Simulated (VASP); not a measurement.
Crystal: Al3Cl.

```
Al Cl
1.0
     0.00000    4.38840    4.38840
     4.38840    0.00000    4.38840
     4.38840    4.38840    0.00000
Al Cl
6 2
Direct
  0.21875 0.78125 0.78125
  0.78125 0.21875 0.21875
  0.78125 0.21875 0.78125
  0.21875 0.78125 0.21875
  0.78125 0.78125 0.21875
  0.21875 0.21875 0.78125
  0.25000 0.25000 0.25000
  0.75000 0.75000 0.75000
```

The cell was generated, and may not be a known phase.

```yaml
Program: VASP 6.6.1
Task: relaxation of cell and atoms
Functional: PBE
Potentials_or_basis: VASP PAW PBE potentials, release 64 (Al, Cl)
Cutoff: 500 eV
k_mesh: 3 × 3 × 3
Occupations: gaussian, width 0.2 eV
Spin: no spin polarisation
```

At the start: pressure 2.8 GPa; volume 21.13 Å³/atom.

Question: Where does the relaxation end?

Answer: Over 6 steps the energy falls by 123.1 meV/atom and the volume is 20.32 Å³/atom (-3.8 %); space group Fm-3m (No. 225, to 0.1 Å) before, Pm-3m (No. 221, to 0.1 Å).

Step by step:
| step | energy change (eV) | largest force (eV/Å) | pressure (GPa) | volume (Å³) |
| --- | --- | --- | --- | --- |
| 1 | 0.0000 | 1.3823 | 2.81 | 169.02 |
| 2 | -0.4537 | 0.7181 | -0.96 | 178.24 |
| 3 | -0.5381 | 0.4231 | -2.83 | 185.62 |
| 4 | -0.7868 | 0.3398 | -2.04 | 177.11 |
| 5 | -0.9842 | 0.0864 | 0.28 | 163.44 |
| 6 | -0.9847 | 0.0661 | 0.49 | 162.56 |

Final structure:
```yaml
crystal:
  lattice:
    - [0.00000, 4.33169, 4.33169]
    - [4.33169, 0.00000, 4.33169]
    - [4.33169, 4.33169, 0.00000]
  atoms:
    - { symbol: Al, position: [0.24800, 0.75200, 0.75200] }
    - { symbol: Al, position: [0.75200, 0.24800, 0.24800] }
    - { symbol: Al, position: [0.75200, 0.24800, 0.75200] }
    - { symbol: Al, position: [0.24800, 0.75200, 0.24800] }
    - { symbol: Al, position: [0.75200, 0.75200, 0.24800] }
    - { symbol: Al, position: [0.24800, 0.24800, 0.75200] }
    - { symbol: Cl, position: [0.25000, 0.25000, 0.25000] }
    - { symbol: Cl, position: [0.75000, 0.75000, 0.75000] }
```

Caveat: the k points lie up to 0.42 Å⁻¹ apart in the final cell, too coarse for converged energies and pressures of a metal; the relaxation stopped at a loose force limit of 0.08 eV/Å, so its end isn't a converged minimum.

Run time: the PBE cell relaxation behind this (8 atoms in its input) took 3 min on one MPI rank of Intel Xeon 8481C. Launch command: `mpirun -np 1 vasp_std > vasp.out`. The host was shared with other jobs, which can slow a run.
